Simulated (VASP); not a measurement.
Crystal: CuI.

```
Cu I
1.0
     0.00000    3.01204    3.01204
     3.01204    0.00000    3.01204
     3.01204    3.01204    0.00000
Cu I
1 1
Direct
  0.25000 0.25000 0.25000
  0.00000 0.00000 0.00000
```

```yaml
Program: VASP 6.6.1
Task: relaxation of cell and atoms
Functional: HSE06
Potentials_or_basis: VASP PAW PBE potentials, release 64 (Cu, I)
Cutoff: 600 eV
k_mesh: 4 × 4 × 4
Occupations: fermi-dirac, width 0.02 eV
Spin: no spin polarisation
```

At the start: pressure 1.4 GPa; volume 27.33 Å³/atom.

Task: Where does the relaxation end?

Result: Over 3 steps the energy falls by 5.0 meV/atom and the volume is 28.33 Å³/atom (+3.7 %); space group F-43m (No. 216, to 0.1 Å) before and after.

The path:
```
step  energy change (eV)  largest force (eV/Å)  pressure (GPa)  volume (Å³)
   1              0.0000                0.0000            1.41        54.65
   2             -0.0099                0.0000            0.08        56.57
   3             -0.0100                0.0000            0.00        56.66
```

Final structure:
```yaml
crystal:
  lattice:
    - [0.00000, 3.04850, 3.04850]
    - [3.04850, 0.00000, 3.04850]
    - [3.04850, 3.04850, 0.00000]
  atoms:
    - { symbol: Cu, position: [0.25000, 0.25000, 0.25000] }
    - { symbol: I, position: [0.00000, 0.00000, 0.00000] }
```

Caveat: the k points lie up to 0.45 Å⁻¹ apart in the final cell; the PAW data sets were made with another functional, which shifts forces and pressure a little.

Timing: the HSE06 cell relaxation behind this (2 atoms in its input) needed 34 min on one MPI rank of Intel Xeon Platinum 8259CL (Skylake/Cascade Lake). Command: `mpirun -np 1 vasp_std > vasp.out`. The host was shared with other jobs, which can slow a run.
